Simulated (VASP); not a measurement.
Here is a VASP 6.6.1 calculation.

INCAR

```
ALGO     = Normal         # electronic algorithm
DIPOL    = 0.5 0.5 0.407
EDIFF    = 1E-6           # SCF threshold, eV
ENCUT    = 520            # plane-wave cutoff, eV
GGA      = PE             # functional
GGA_COMPAT= F            
IDIPOL   = 3            
ISIF     = 2              # what is computed and relaxed
ISMEAR   = 0              # smearing method
IVDW     = 12             # dispersion correction
LASPH    = T              # aspherical terms in the spheres
LCHARG   = F              # write CHGCAR
LDIPOL   = T            
LREAL    = F              # projectors in reciprocal space
LWAVE    = F              # write WAVECAR
NBANDS   = 11             # bands
NELM     = 120            # most SCF steps
NELMDL   = -8           
PREC     = Accurate       # precision mode
SIGMA    = 0.04           # smearing width, eV
```

KPOINTS

```
k-points
0
Gamma
  12 12 1
```

POSCAR

```
SiC
1.0
    3.1484574320      0.0000000000      0.0000000000
   -1.5742287160      2.7266441189      0.0000000000
    0.0000000000      0.0000000000     18.2000000000
Si C
1 1
Direct
    0.3333333333      0.6666666667      0.4080494850
    0.6666666667      0.3333333333      0.4068443052
```

Potentials or basis: VASP PAW PBE potentials, release 64 (Si, C).

Command:

```sh
$ cat potpaw_PBE.64/Si/POTCAR potpaw_PBE.64/C/POTCAR > POTCAR
$ mpirun -np 1 vasp_std > vasp.out
```

(1) What does it give for the largest force?

(2) Predict the dispersion energy per atom.

Results:

(1) 0.128 eV/Å.

(2) -0.119 eV.

Cost: the PBE+D3(BJ) single point behind this (2 atoms in its input) took 1.8 min on one MPI rank of Intel Xeon 8259CL. The host was shared with other jobs, which can slow a run.
